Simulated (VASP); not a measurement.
# ScAl3 (Pm-3m) in VASP: a series of runs, part 2 of 2

VASP 6.6.1. Earlier steps stand in the parts before.

## (4) Relaxation of cell and atoms, PBEsol

This run uses another cell than the first one, of 15.99 Å³/atom.

INCAR reads:

```
SYSTEM = ScAl3
ALGO = Normal
EDIFF = 1E-6
EDIFFG = -0.01
ENCUT = 600
GGA = PS
IBRION = 2
ISIF = 3
ISMEAR = 0
LASPH = .TRUE.
LCHARG = .FALSE.
LREAL = .FALSE.
LWAVE = .FALSE.
NELM = 60
NSW = 80
PREC = Accurate
SIGMA = 0.1
```

KPOINTS reads:

```
k-points
0
G
  10 10 10
  0 0 0
```

POSCAR reads:

```
ScAl3
1.0
    3.9989650029      0.0000000000      0.0000000000
    0.0000000000      3.9989650029      0.0000000000
    0.0000000000      0.0000000000      3.9989650029
Sc Al
1 3
Direct
    0.0000000000      0.0000000000      0.0000000000
    0.5000000000      0.5000000000      0.0000000000
    0.5000000000      0.0000000000      0.5000000000
    0.0000000000      0.5000000000      0.5000000000
```

Potentials or basis: VASP PAW PBE potentials, release 64 (Sc_sv, Al).

The run is started by

```bash
> cat potpaw_PBE.64/Sc_sv/POTCAR potpaw_PBE.64/Al/POTCAR > POTCAR
> mpirun -np 1 vasp_std > vasp.out
```

OUTCAR:

```text
SYSTEM = ScAl3
   EDIFF = 1E-6
   EDIFFG = -0.01
   ENCUT = 600
   GGA = PS
   IBRION = 2
   ISIF = 3
   ISMEAR = 0
   LASPH = .TRUE.
   LREAL = .FALSE.
   NELM = 60
   NSW = 80
   PREC = Accurate

 ion  position               nearest neighbor table
   1  0.000  0.000  0.000-   2 2.83   3 2.83   4 2.83   3 2.83   4 2.83   2 2.83   4 2.83   4 2.83
                             2 2.83   3 2.83   3 2.83   2 2.83
   2  0.500  0.500  0.000-   1 2.83   3 2.83   4 2.83   3 2.83   4 2.83   1 2.83   3 2.83   3 2.83
                             1 2.83   4 2.83   4 2.83   1 2.83
   3  0.500  0.000  0.500-   1 2.83   2 2.83   4 2.83   1 2.83   2 2.83   2 2.83   4 2.83   2 2.83
                             1 2.83   4 2.83   1 2.83   4 2.83
   4  0.000  0.500  0.500-   1 2.83   2 2.83   3 2.83   1 2.83   2 2.83   1 2.83   3 2.83   1 2.83
                             2 2.83   3 2.83   2 2.83   3 2.83

  LATTYP: Found a simple cubic cell.
 ALAT       =     3.9989650029

  Lattice vectors:
[... 279 lines left out ...]
  band No.  band energies     occupation
      1     -41.4049      2.00000
      2     -20.2082      2.00000
      3     -20.2082      2.00000
      4     -20.2082      2.00000
      5      -2.7792      2.00000
      6       4.6623      2.00000
      7       4.6623      2.00000
      8       5.4928      2.00000
      9       5.4928      2.00000
     10       5.4928      2.00000
     11       8.5196      0.00000
     12       8.6050      0.00000
     13       8.6050      0.00000
     14       8.6050      0.00000
[... 377 lines left out ...]
      1     -41.4037      2.00000
      2     -20.2305      2.00000
      3     -20.2096      2.00000
      4     -20.2092      2.00000
      5      -1.7841      2.00000
      6       1.7456      2.00000
      7       4.3472      2.00000
      8       4.9412      2.00000
      9       6.1029      2.00000
     10       7.5284      0.00236
     11       7.9343      0.00000
     12       8.3333      0.00000
     13       9.2680      0.00000
     14       9.9946      0.00000

 [... further k-points ...]
[... 5 lines left out ...]
  --------------------------------------------------------------------------------------
  -------------------------------------------------------------------------------------
  Total        0.0031533      0.0031533      0.0031533      0.0000000     -0.0000000     -0.0000000
  in kB        0.0747765      0.0747765      0.0747765      0.0000000     -0.0000000     -0.0000000
  external PRESSURE =       0.0747765 kB  Pullay stress =       0.0000000 kB
[... 19 lines left out ...]
  FREE ENERGIE OF THE ION-ELECTRON SYSTEM (eV)
  ---------------------------------------------------
  free  energy   TOTEN  =       -20.7669873874 eV

  energy  without entropy=      -20.7614254867  energy(sigma->0) =      -20.76420644

 reached required accuracy - stopping structural energy minimisation
```

Run time: 47 s. Hardware: 1 thread of Intel Xeon 6975P-C (Granite Rapids), shared host; peak memory 0.22 GiB.

What came out:

- Free energy: -20.7670 eV
- Relaxed volume: 16.89 Å³/atom
- Relaxed cell: a = 4.073 Å, b = 4.073 Å, c = 4.073 Å, α = 90.00°, β = 90.00°, γ = 90.00°
- Space group after relaxing (to 0.1 Å): Pm-3m (No. 221)
- Energy gained by relaxing: 15.2 meV/atom
- Ionic steps: 3
- Pressure after relaxing: 0.0 GPa
- Band gap on the k mesh: zero (bands 10 and 11 overlap by 3.90 eV)

Step by step:
| step | energy change (eV) | largest force (eV/Å) | pressure (GPa) | volume (Å³) |
| --- | --- | --- | --- | --- |
| 1 | 0.0000 | 0.0000 | 5.66 | 63.95 |
| 2 | -0.0484 | 0.0000 | -2.25 | 69.33 |
| 3 | -0.0610 | 0.0000 | 0.01 | 67.56 |

Final structure:
```
Sc Al
1.0
     4.07291    0.00000    0.00000
     0.00000    4.07291    0.00000
     0.00000    0.00000    4.07291
Sc Al
1 3
Direct
  0.00000 0.00000 0.00000
  0.50000 0.50000 0.00000
  0.50000 0.00000 0.50000
  0.00000 0.50000 0.50000
```

Caveat: the PAW data sets were made with another functional, which shifts forces and pressure a little.

## (5) Relaxation of cell and atoms, PBEsol

INCAR reads:

```
PREC     = Accurate       # precision mode
ENCUT    = 600            # plane-wave cutoff, eV
EDIFF    = 1E-6           # SCF threshold, eV
ISMEAR   = 0              # smearing method
SIGMA    = 0.1            # smearing width, eV
LREAL    = Auto         
LASPH    = T              # aspherical terms in the spheres
NELM     = 100            # most SCF steps
ALGO     = Fast           # electronic algorithm
ISIF     = 3              # what is computed and relaxed
LWAVE    = F              # write WAVECAR
LCHARG   = F              # write CHGCAR
GGA      = PS             # functional
IBRION   = 2              # ionic algorithm
NSW      = 80             # ionic steps
EDIFFG   = -0.015         # ionic threshold
```

KPOINTS reads:

```
regular mesh
0
Gamma
  6 6 6
```

POSCAR reads:

```
ScAl3
1.0
   -4.0703338156      4.0703338156      4.0703338156
    4.0703338156     -4.0703338156      4.0703338156
    4.0703338156      4.0703338156     -4.0703338156
Sc Al
4 12
Direct
    0.5000000000      0.5000000000      0.0000000000
    0.0000000000      0.0000000000      0.0000000000
    0.0000000000      0.5000000000      0.5000000000
    0.5000000000      0.0000000000      0.5000000000
    0.7500000000      0.7500000000      0.5000000000
    0.2500000000      0.2500000000      0.5000000000
    0.2500000000      0.7500000000      0.0000000000
    0.7500000000      0.2500000000      0.0000000000
    0.7500000000      0.5000000000      0.7500000000
    0.2500000000      0.0000000000      0.7500000000
    0.2500000000      0.5000000000      0.2500000000
    0.7500000000      0.0000000000      0.2500000000
    0.5000000000      0.2500000000      0.2500000000
    0.0000000000      0.7500000000      0.2500000000
    0.0000000000      0.2500000000      0.7500000000
    0.5000000000      0.7500000000      0.7500000000
```

The run is started by

```bash
> cat potpaw_PBE.64/Sc_sv/POTCAR potpaw_PBE.64/Al/POTCAR > POTCAR
> mpirun -np 1 vasp_std > vasp.out
```

Run time: 8.5 min. Hardware: 1 thread of Intel Xeon 6975P-C (Granite Rapids), shared host; peak memory 0.52 GiB.

The run converged. Its results:

```
Free energy                           : -83.0853 eV
Relaxed volume                        : 16.93 Å³/atom
Relaxed cell                          : a = 7.060 Å, b = 7.060 Å, c = 7.060 Å, α = 109.47°, β = 109.47°, γ = 109.47°
Space group after relaxing (to 0.1 Å) : Pm-3m (No. 221)
Energy gained by relaxing             : 0.0 meV/atom
Ionic steps                           : 2
Pressure after relaxing               : -0.1 GPa
Band gap on the k mesh                : zero (bands 40 and 41 overlap by 1.48 eV)
```

The path:
| step | energy change (eV) | largest force (eV/Å) | pressure (GPa) | volume (Å³) |
| --- | --- | --- | --- | --- |
| 1 | 0.0000 | 0.0000 | 0.27 | 269.74 |
| 2 | -0.0005 | 0.0000 | -0.14 | 270.86 |

Final structure:
```xyz
16
Lattice="-4.0759 4.0759 4.0759 4.0759 -4.0759 4.0759 4.0759 4.0759 -4.0759" Properties=species:S:1:pos:R:3 pbc="T T T"
Sc    4.0759    4.0759    0.0000
Sc    0.0000    0.0000    0.0000
Sc    4.0759    0.0000    0.0000
Sc    4.0759    0.0000    4.0759
Al    2.0380    2.0380    4.0759
Al    2.0380    2.0380    0.0000
Al    2.0380   -2.0380    4.0759
Al    2.0380    6.1139    0.0000
Al    2.0380    4.0759    2.0380
Al    2.0380    4.0759   -2.0380
Al    2.0380    0.0000    2.0380
Al    2.0380    0.0000    6.1139
Al    0.0000    2.0380    2.0380
Al    0.0000    2.0380    6.1139
Al    0.0000    6.1139    2.0380
Al    4.0759    2.0380    2.0380
```

Levels at points of the mesh, in eV from the Fermi level:
```
           k point  band 37  band 38  band 39  band 40  band 41  band 42  band 43  band 44
(0.00, 0.00, 0.00)    -0.56    -0.56    -0.56    -0.56     1.20     1.20     1.20     1.21
(0.50, 0.00, 0.00)    -1.55    -1.55     0.01     0.01     0.06     0.06     0.17     0.17
(0.50, 0.50, 0.50)    -1.52    -1.52     0.91     0.91     0.91     0.92     1.01     1.01
```

Caveat: the PAW data sets were made with another functional, which shifts forces and pressure a little.

## (6) Overview

```tsv
task	cell	k mesh	cutoff (eV)	gap on the mesh (eV)	pressure (GPa)	relaxed volume (Å³/atom)
single point	a = 4.070 Å, 4 atoms, atomic positions A	10 × 10 × 10	520	none	0.2	-
single point	a = 7.050 Å, angles 109.5°, 16 atoms, atomic positions B	6 × 6 × 6	520	none	0.2	-
relaxation of cell and atoms	relaxed from a = 3.999 Å, 4 atoms, atomic positions A	10 × 10 × 10	600	none	0.0	16.89
relaxation of cell and atoms	relaxed from a = 7.050 Å, angles 109.5°, 16 atoms, atomic positions B	6 × 6 × 6	600	none	-0.1	16.93
```

Alike in all rows: level PBEsol; potentials or basis VASP PAW PBE potentials, release 64 (Sc_sv, Al); no spin polarisation; smearing gaussian 0.1 eV.

Caveats: the PAW data sets were made with another functional, which shifts forces and pressure a little.

Absolute energies hang on the potentials; compare differences alone.
